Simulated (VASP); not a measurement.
A run of VASP 6.6.1 is set up as follows.

Contents of INCAR:

```
SYSTEM = SnO
PREC = Accurate ; ENCUT = 520
EDIFF = 1E-6 ; ISMEAR = 0
SIGMA = 0.05 ; LREAL = .FALSE.
LASPH = .TRUE. ; NELM = 120
ALGO = Normal ; ISIF = 2
LWAVE = .FALSE. ; LCHARG = .TRUE.
LDIPOL = .TRUE. ; IDIPOL = 3
DIPOL = 0.5 0.5 0.408 ; GGA = PE
IVDW = 12 ; LELF = .TRUE.
LVHAR = .TRUE. ; LVACPOTAV = .TRUE.
NBANDS = 50 ; GGA_COMPAT = .FALSE.
NELMDL = -8
```

File KPOINTS:

```
regular mesh
0
G
  7 8 1
  0 0 0
```

File POSCAR:

```
SnO
1.0
    3.9397224397      0.0000000000      0.0000000000
    0.0000000000      3.3762906050      0.0000000000
    0.0000000000      0.0000000000     22.8268132960
Sn O
4 4
Direct
    0.1289478484      0.2500000000      0.3138154483
    0.6289478484      0.7500000000      0.1971365841
    0.1289478484      0.2500000000      0.6188692707
    0.6289478484      0.7500000000      0.5021904065
    0.4310521516      0.7500000000      0.2846288212
   -0.0689478484      0.2500000000      0.2263232112
    0.4310521516      0.7500000000      0.5896826436
   -0.0689478484      0.2500000000      0.5313770336
```

Potentials or basis: VASP PAW PBE potentials, release 64 (Sn_d, O).

The run is started by

```bash
$ cat potpaw_PBE.64/Sn_d/POTCAR potpaw_PBE.64/O/POTCAR > POTCAR
$ mpirun -np 1 vasp_std > vasp.out
```

Problem. Predict the dispersion energy per atom.

Solution. -0.164 eV.

Problem. What does it give for the band gap on the k mesh?

Solution. 2.49 eV (least direct gap 2.80 eV).

Forces on the atoms (eV/Å):
```
Sn  -0.022  0.000  0.179
Sn  -0.031  0.000 -0.070
Sn  -0.031  0.000  0.070
Sn  -0.022  0.000 -0.179
O    0.026  0.000  0.009
O    0.027  0.000 -0.004
O    0.027  0.000  0.004
O    0.026  0.000 -0.009
```

Caveat: the cell differs from its parent crystal (layers slid over each other); spin-orbit coupling is left out, which moves the levels of the heavy elements.

Run time: the PBE+D3(BJ) single point behind this (8 atoms in its input) needed 12 min on one MPI rank of virtual AMD Turin. The host was shared with other jobs, which can slow a run.
